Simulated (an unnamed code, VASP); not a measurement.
**One calculation of GeAs4, two programs**

```xyz
5
Lattice="3.7035 -4.9917 0.0000 3.7035 4.9917 0.0000 0.0000 0.0000 4.6082" Properties=species:S:1:pos:R:3 pbc="T T T"
Ge    3.7035    0.0000    3.9517
As    2.0130    0.0000    1.2016
As    5.3940    0.0000    1.2016
As    3.7035   -1.6868    2.0876
As    3.7035    1.6868    2.0876
```

Alike in both runs: functional PBE; k mesh 6 × 6 × 8; no spin polarisation.

The unnamed code relaxed the structure, and its values are those at the end. VASP's run is a single point on that final structure, the one shown.

```csv
,VASP,unnamed code
version,VASP 6.6.1,unnamed code
potentials or method,"VASP PAW PBE potentials, release 64 (Ge_d, As)","scalar-relativistic, plane waves, PAW"
plane-wave cutoff (eV),520,420
occupations,"gaussian, width 0.01 eV",fixed
valence electrons in the cell,34,74
```

The unnamed code gave:

```
gap on the k mesh at the Fermi level (eV) : 0.61
least direct gap on the mesh (eV)         : 0.71
pressure (GPa)                            : 0.0
rms of the force components (eV/Å)        : 0.000
```

Estimate VASP's values.

gap on the k mesh at the Fermi level (eV): 0.60; least direct gap on the mesh (eV): 0.70; pressure (GPa): 0.2; rms of the force components (eV/Å): 0.031.

VASP's potentials hold 34 valence electrons a cell and the unnamed code's 74, so a difference there can come from the potentials and not from the codes.

Time and hardware:

- unnamed code: 136 s of wall time on 3 threads of an AMD EPYC 7R43 (Zen 3), started by `dft run input.yaml --threads 3 --pin off --max-ram 7680MiB --backend cpu --events-out ev --progress --plain --runs-dir out`.

Each time is that of a single run on a shared host, so it is rough. The unnamed code's time covers its whole relaxation, of 7 steps. The unnamed code was a development build.
